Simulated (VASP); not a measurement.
# CuSi16 (a cell with a defect) in VASP: single point with LDA

Aim: the single point of CuSi16 (a cell with a defect) with LDA.

Everything below comes from runs of VASP 6.6.1. Logs are shortened: lines on timing, memory, paths and dates and some standing lists are left out, and cuts for length are marked.

## 1. The cell of the first run

The cell holds a defect, 17 atoms: a = 7.679 Å, b = 7.679 Å, c = 7.679 Å, α = 60.00°, β = 60.00°, γ = 60.00°.

## 2. Single point, LDA, collinear spin

File INCAR:

```
ALGO = Normal ; EDIFF = 1E-7
ENCUT = 520 ; GGA = CA
ISIF = 2 ; ISMEAR = -1
ISPIN = 2 ; LASPH = True
LCHARG = False ; LMAXMIX = 4
LORBIT = 11 ; LREAL = Auto
LWAVE = False ; MAGMOM = 0 0 0 0 0 0 0 0 0 0 0 0 0 0 0 0 1
NBANDS = 56 ; NELM = 150
PREC = Accurate ; SIGMA = 0.05
```

File KPOINTS:

```
k-points
0
Gamma
  2 2 2
```

File POSCAR:

```
CuSi16
1.0
    0.0000000000      5.4300000000      5.4300000000
    5.4300000000      0.0000000000      5.4300000000
    5.4300000000      5.4300000000      0.0000000000
Si Cu
16 1
Direct
    0.0136174340     -0.0106793306     -0.0016768546
    0.1283230806      0.1153754621      0.1414747470
   -0.0350599876      0.0097942575      0.5118103217
    0.1276166769      0.1148978873      0.6145824004
    0.0142707096      0.4982470886     -0.0012263572
    0.1552008394      0.6152797070      0.1148891713
    0.0139310164      0.4980976642      0.4889441176
    0.1290103355      0.6396548364      0.6157892795
    0.5013709541     -0.0057787776      0.0110310586
    0.6404902884      0.1185011822      0.1206425169
    0.5008072343     -0.0058611848      0.4936569201
    0.5876005705      0.1373707305      0.6374740014
    0.5280141283      0.4912449729     -0.0093818582
    0.6410340430      0.6211328855      0.1208396289
    0.5018951504      0.5106772095      0.4938994882
    0.6407541325      0.6210785969      0.6176700037
    0.1539783933      0.2803784124      0.7822099149
```

Potentials or basis: VASP PAW LDA potentials, release 64 (Si, Cu).

Started as:

```bash
> cat potpaw_LDA.64/Si/POTCAR potpaw_LDA.64/Cu/POTCAR > POTCAR
> mpirun -np 1 vasp_std > vasp.out
```

OUTCAR:

```text
EDIFF = 1E-7
   ENCUT = 520
   GGA = CA
   ISIF = 2
   ISMEAR = -1
   ISPIN = 2
   LASPH = True
   LORBIT = 11
   LREAL = Auto
   NELM = 150
   PREC = Accurate

 ion  position               nearest neighbor table
   1  0.014  0.989  0.998-  10 2.34   6 2.35   4 2.41   2 2.41  17 2.41
   2  0.128  0.115  0.141-   3 2.34  17 2.34   9 2.34   5 2.40   1 2.41
   3  0.965  0.010  0.512-   8 2.34   2 2.34   4 2.34  12 2.37
   4  0.128  0.115  0.615-   3 2.34  17 2.34  11 2.34   7 2.41   1 2.41
   5  0.014  0.498  0.999-  14 2.34   6 2.35   2 2.40   8 2.40  17 2.43
   6  0.155  0.615  0.115-  13 2.34   7 2.35   1 2.35   5 2.35
   7  0.014  0.498  0.489-  16 2.34   6 2.35   4 2.41   8 2.41  17 2.43
   8  0.129  0.640  0.616-   3 2.34  15 2.34  17 2.34   5 2.40   7 2.41
   9  0.501  0.994  0.011-   2 2.34  10 2.34  14 2.34  12 2.36
  10  0.640  0.119  0.121-  13 2.34   1 2.34   9 2.34  11 2.34
  11  0.501  0.994  0.494-   4 2.34  10 2.34  16 2.34  12 2.36
  12  0.588  0.137  0.637-  15 2.35   9 2.36  11 2.36   3 2.37  17 2.72
  13  0.528  0.491  0.991-   6 2.34  10 2.34  16 2.34  14 2.34
  14  0.641  0.621  0.121-   5 2.34  13 2.34  15 2.34   9 2.34
  15  0.502  0.511  0.494-   8 2.34  16 2.34  14 2.34  12 2.35
  16  0.641  0.621  0.618-  13 2.34   7 2.34  15 2.34  11 2.34
  17  0.154  0.280  0.782-   2 2.34   4 2.34   8 2.34   1 2.41   7 2.43   5 2.43  12 2.72

  LATTYP: Found a face centered cubic cell.
 ALAT       =    10.8600000000

  Lattice vectors:

 A1 = (   0.0000000000,   5.4300000000,   5.4300000000)
 A2 = (   5.4300000000,   0.0000000000,   5.4300000000)
 A3 = (   5.4300000000,   5.4300000000,   0.0000000000)

Analysis of symmetry for initial positions (statically):
=====================================================================
 Subroutine PRICEL returns:
 Original cell was already a primitive cell.

 Routine SETGRP: Setting up the symmetry group for a
 face centered cubic supercell.

 Subroutine GETGRP returns: Found  1 space group operations
 (whereof  1 operations were pure point group operations)
 out of a pool of 48 trial point group operations.

The static configuration has the point symmetry C_1 .

Analysis of symmetry for dynamics (positions and initial velocities):
=====================================================================
 Subroutine PRICEL returns:
 Original cell was already a primitive cell.

 Routine SETGRP: Setting up the symmetry group for a
 face centered cubic supercell.

 Subroutine GETGRP returns: Found  1 space group operations
 (whereof  1 operations were pure point group operations)
 out of a pool of 48 trial point group operations.

The dynamic configuration has the point symmetry C_1 .

Analysis of structural, dynamic, and magnetic symmetry:
=====================================================================
 Subroutine PRICEL returns:
 Original cell was already a primitive cell.

 Routine SETGRP: Setting up the symmetry group for a
 face centered cubic supercell.

 Subroutine GETGRP returns: Found  1 space group operations
 (whereof  1 operations were pure point group operations)
 out of a pool of 48 trial point group operations.

The overall configuration has the point symmetry C_1 .

 Subroutine INISYM returns: Found  1 space group operations
 (whereof  1 operations are pure point group operations),
 and found     1 'primitive' translations

----------------------------------------------------------------------------------------

                                     Primitive cell

  volume of cell :     320.2060

  direct lattice vectors                    reciprocal lattice vectors
     0.000000000  5.430000000  5.430000000    -0.092081031  0.092081031  0.092081031
     5.430000000  0.000000000  5.430000000     0.092081031 -0.092081031  0.092081031
     5.430000000  5.430000000  0.000000000     0.092081031  0.092081031 -0.092081031

  length of vectors
     7.679179644  7.679179644  7.679179644     0.159489025  0.159489025  0.159489025

  position of ions in fractional coordinates (direct lattice)
     0.013617434  0.989320669  0.998323145
     0.128323081  0.115375462  0.141474747
     0.964940012  0.009794257  0.511810322
     0.127616677  0.114897887  0.614582400
[... 75 lines left out ...]
   ions per type =              16   1
   NGX,Y,Z   is equivalent  to a cutoff of  12.99, 12.99, 12.99 a.u.
   NGXF,Y,Z  is equivalent  to a cutoff of  25.98, 25.98, 25.98 a.u.
 SYSTEM =  unknown system
   PREC   = accura    normal or accurate (medium, high low for compatibility)
   ISTART =      0    job   : 0-new  1-cont  2-samecut
   ICHARG =      2    charge: 1-file 2-atom 10-const
   ISPIN  =      2    spin polarized calculation?
   LNONCOLLINEAR =      F non collinear calculations
   LSORBIT =      F    spin-orbit coupling
   LASPH  =      T    aspherical Exc in radial PAW
   ENCUT  =  520.0 eV  38.22 Ry    6.18 a.u.  14.28 14.28 14.28*2*pi/ulx,y,z
   NELM   =    150;   NELMIN=  2; NELMDL= -5     # of ELM steps
   EDIFF  = 0.1E-06   stopping-criterion for ELM
   LREAL  =      T    real-space projection
   EDIFFG = 0.1E-05   stopping-criterion for IOM
   NSW    =      0    number of steps for IOM
   IBRION =     -1    ionic relax: 0-MD 1-quasi-New 2-CG
   NFREE  =      0    steps in history (QN), initial steepest desc. (CG)
   ISIF   =      2    stress and relaxation
   ISYM   =      2    0-nonsym 1-usesym 2-fastsym
   POTIM  = 0.5000    time-step for ionic-motion
   TEBEG  =    0.0;   TEEND  =   0.0 temperature during run
   PSTRESS=    0.0 pullay stress
   NELECT =      75.0000    total number of electrons
   NUPDOWN=      -1.0000    fix difference up-down
   EMIN   =  10.00;   EMAX   =-10.00  energy-range for DOS
   EFERMI =   0.00;   METHOD = LEGACY
   ISMEAR =    -1;   SIGMA  =   0.05  broadening in eV -4-tet -1-fermi 0-gaus
   EFERMI_NEDOS =   21; number of points for ismear=-14 and -15
   IALGO  =     38    algorithm
   IMIX   =      4    mixing-type and parameters
     AMIX     =   0.40;   BMIX     =  1.00
     AMIX_MAG =   1.60;   BMIX_MAG =  1.00
  volume/ion in A,a.u.               =      18.84       127.11
  Fermi-wavevector in a.u.,A,eV,Ry     =   1.009142  1.907001 13.855720  1.018367
  Thomas-Fermi vector in A             =   2.142052
   LORBIT       =     11    0 simple, 1 ext, 2 COOP (PROOUT), +10 PAW based schemes
   GGA     = CA    functional components
   LHFCALC =     F    Hartree Fock is set to
   AEXX    =    0.0000 exact exchange contribution
   IVDW    =     0    specifies the selected vdW correction
   LEPSILON=     F    determine dielectric tensor
   LRPA    =     F    only Hartree local field effects (RPA)
 spin polarized calculation
  energy-cutoff  :      520.00
  volume of cell :      320.21
 maximum number of plane-waves:      8646
 NGX is ok and might be reduce to    60

 number of electron      75.0000001 magnetization       0.0000119

 number of electron      75.0000001 magnetization      -0.0000036

 Free energy of the ion-electron system (eV)
  ---------------------------------------------------
  ext. energy  EPLUGINS =         0.00000000
  ---------------------------------------------------
  free energy    TOTEN  =       -97.31643948 eV

  energy without entropy =      -97.26217602  energy(sigma->0) =      -97.28930775

 E-fermi :   6.7354     XC(G=0):  -9.8713

 val. band max:        6.7323684383   @ k =   0.5000   0.0000   0.0000
 cond. band min:       6.7736389907   @ k =   0.5000   0.5000   0.5000
 fundamental gap:      0.0412705524
 Fermi energy:         6.7354467627

 spin component 1

 k-point     1 :       0.0000    0.0000    0.0000
  band No.  band energies     occupation
      1      -5.9934      1.00000
      2      -3.6407      1.00000
      3      -3.6051      1.00000
      4      -3.6047      1.00000
      5      -3.4896      1.00000
      6      -2.0353      1.00000
[... 405 lines left out ...]
     48      10.2784      0.00000
     49      10.2858      0.00000
 Fermi energy:         6.7354467627

 spin component 2

 k-point     1 :       0.0000    0.0000    0.0000
  band No.  band energies     occupation
      1      -5.9934      1.00000
      2      -3.6407      1.00000
      3      -3.6051      1.00000
      4      -3.6047      1.00000
      5      -3.4896      1.00000
      6      -2.0353      1.00000
[... 405 lines left out ...]
     48      10.2784      0.00000
     49      10.2858      0.00000
 [bands above 49 left out]

------------------------ aborting loop because EDIFF is reached ----------------------------------------

  FORCE on cell =-STRESS in cart. coord.  units (eV):
  Direction    XX          YY          ZZ          XY          YZ          ZX
  --------------------------------------------------------------------------------------
  -------------------------------------------------------------------------------------
  Total        0.5779614      0.5749602      0.5925663      0.2110815     -0.2659439      0.2287334
  in kB        2.8918777      2.8768612      2.9649545      1.0561639     -1.3306721      1.1444867
  external PRESSURE =       2.9112311 kB  Pullay stress =       0.0000000 kB

 VOLUME and BASIS-vectors are now :
 -----------------------------------------------------------------------------
  energy-cutoff  :      520.00
  volume of cell :      320.21
      direct lattice vectors                 reciprocal lattice vectors
     0.000000000  5.430000000  5.430000000    -0.092081031  0.092081031  0.092081031
     5.430000000  0.000000000  5.430000000     0.092081031 -0.092081031  0.092081031
     5.430000000  5.430000000  0.000000000     0.092081031  0.092081031 -0.092081031

 POSITION                                       TOTAL-FORCE (eV/Angst)
 -----------------------------------------------------------------------------------
     10.79291      5.49484      5.44595        -0.024290      0.024877     -0.051545
      1.39470      1.46500      1.32328         0.051591      0.051440     -0.077404
      2.83231      8.01875      5.29281        -0.045466      0.059417      0.074692
      3.96108      4.03014      1.31685        -0.050142     -0.051407     -0.064281
      8.12882      5.50083      2.78297         0.031031      0.017057      0.016590
      3.96482      1.46659      4.18371         0.016072     -0.016419     -0.016641
[... 9 lines left out ...]
      6.72640      6.83324      6.85175        -0.009915     -0.017418      0.014075
      5.76985      5.08350      2.35856         0.055453     -0.041670     -0.010875
 -----------------------------------------------------------------------------------
    total drift:                                0.006606     -0.001944     -0.005660

  FREE ENERGIE OF THE ION-ELECTRON SYSTEM (eV)
  ---------------------------------------------------
  free  energy   TOTEN  =       -97.3164394819 eV

  energy  without entropy=      -97.2621760152  energy(sigma->0) =      -97.28930775

 total charge

# of ion       s       p       d       tot
------------------------------------------
    1        0.740   0.958   0.000   1.697
    2        0.743   0.961   0.000   1.703
    3        0.771   0.931   0.000   1.702
    4        0.743   0.960   0.000   1.703
    5        0.740   0.957   0.000   1.697
    6        0.757   0.947   0.000   1.704
[... 9 lines left out ...]
   16        0.748   0.964   0.000   1.712
   17        0.500   0.469   9.221  10.191
--------------------------------------------------
tot         12.464  15.782   9.221  37.467

 magnetization (x)

# of ion       s       p       d       tot
------------------------------------------
    1       -0.000  -0.000   0.000  -0.000
    2       -0.000  -0.000   0.000  -0.000
    3       -0.000   0.000   0.000   0.000
    4       -0.000  -0.000   0.000  -0.000
    5       -0.000  -0.000   0.000  -0.000
    6       -0.000   0.000   0.000   0.000
[... 9 lines left out ...]
   16       -0.000  -0.000   0.000  -0.000
   17        0.000   0.000   0.000   0.000
--------------------------------------------------
tot         -0.000  -0.000   0.000  -0.000
```

It took 12 min on 1 thread of Intel Xeon Platinum 8488C (Sapphire Rapids), shared host; peak memory 0.49 GiB.

What came out:

```
Free energy                                           : -97.3164 eV
Pressure                                              : 0.3 GPa
Largest force                                         : 0.112 eV/Å
Net moment                                            : 0.00 μB per cell
Valence electrons inside the program's atomic spheres : Si 1.70, 1.71, 1.72 (each value once); Cu 10.19
```

Forces in eV/Å, atoms in the order of the input:
```
Si  -0.024  0.025 -0.052
Si   0.052  0.051 -0.077
Si  -0.045  0.059  0.075
Si  -0.050 -0.051 -0.064
Si   0.031  0.017  0.017
Si   0.016 -0.016 -0.017
Si  -0.019 -0.034  0.020
Si   0.062 -0.076  0.052
Si  -0.035 -0.059  0.028
Si  -0.018  0.020 -0.025
Si   0.063  0.035  0.031
Si  -0.072  0.061  0.053
Si   0.015 -0.007  0.002
Si   0.011  0.005  0.009
Si  -0.033  0.030 -0.056
Si  -0.010 -0.017  0.014
Cu   0.055 -0.042 -0.011
```

Levels at points of the mesh, in eV from the Fermi level:
Spin up:
| k point | band 34 | band 35 | band 36 | band 37 | band 38 | band 39 | band 40 | band 41 |
| --- | --- | --- | --- | --- | --- | --- | --- | --- |
| (0.00, 0.00, 0.00) | -1.51 | -1.13 | -0.55 | -0.42 | -0.40 | -0.25 | 0.06 | 0.06 |
| (0.50, 0.00, 0.00) | -1.34 | -1.34 | -0.97 | -0.96 | 0.00 | 0.42 | 0.88 | 0.89 |
| (0.00, 0.50, 0.00) | -1.36 | -1.33 | -1.31 | -1.17 | 0.05 | 0.59 | 0.67 | 0.80 |
| (0.00, 0.00, 0.50) | -1.35 | -1.33 | -1.31 | -1.18 | 0.04 | 0.59 | 0.67 | 0.80 |
| (0.50, 0.50, 0.50) | -1.35 | -1.33 | -1.31 | -1.18 | 0.04 | 0.59 | 0.67 | 0.80 |
| (0.50, 0.50, 0.00) | -1.95 | -1.90 | -1.86 | -1.55 | 0.16 | 0.43 | 1.40 | 1.53 |
| (0.00, 0.50, 0.50) | -1.96 | -1.89 | -1.85 | -1.56 | 0.17 | 0.43 | 1.40 | 1.53 |
| (0.50, 0.00, 0.50) | -1.96 | -1.89 | -1.86 | -1.56 | 0.17 | 0.43 | 1.40 | 1.53 |
Spin down:
```
           k point  band 33  band 34  band 35  band 36  band 37  band 38  band 39  band 40  band 41  band 42
(0.00, 0.00, 0.00)    -1.52    -1.51    -1.13    -0.55    -0.42    -0.40    -0.25     0.06     0.06     0.17
(0.50, 0.00, 0.00)    -2.62    -1.34    -1.34    -0.97    -0.96     0.00     0.42     0.88     0.89     1.00
(0.00, 0.50, 0.00)    -2.47    -1.36    -1.33    -1.31    -1.17     0.05     0.59     0.67     0.80     0.89
(0.00, 0.00, 0.50)    -2.47    -1.35    -1.33    -1.31    -1.18     0.04     0.59     0.67     0.80     0.89
(0.50, 0.50, 0.50)    -2.47    -1.35    -1.33    -1.31    -1.18     0.04     0.59     0.67     0.80     0.89
(0.50, 0.50, 0.00)    -2.28    -1.95    -1.90    -1.86    -1.55     0.16     0.43     1.40     1.53     1.65
(0.00, 0.50, 0.50)    -2.28    -1.96    -1.89    -1.85    -1.56     0.17     0.43     1.40     1.53     1.65
(0.50, 0.00, 0.50)    -2.28    -1.96    -1.89    -1.86    -1.56     0.17     0.43     1.40     1.53     1.65
```

Caveat: the k points lie up to 0.50 Å⁻¹ apart.
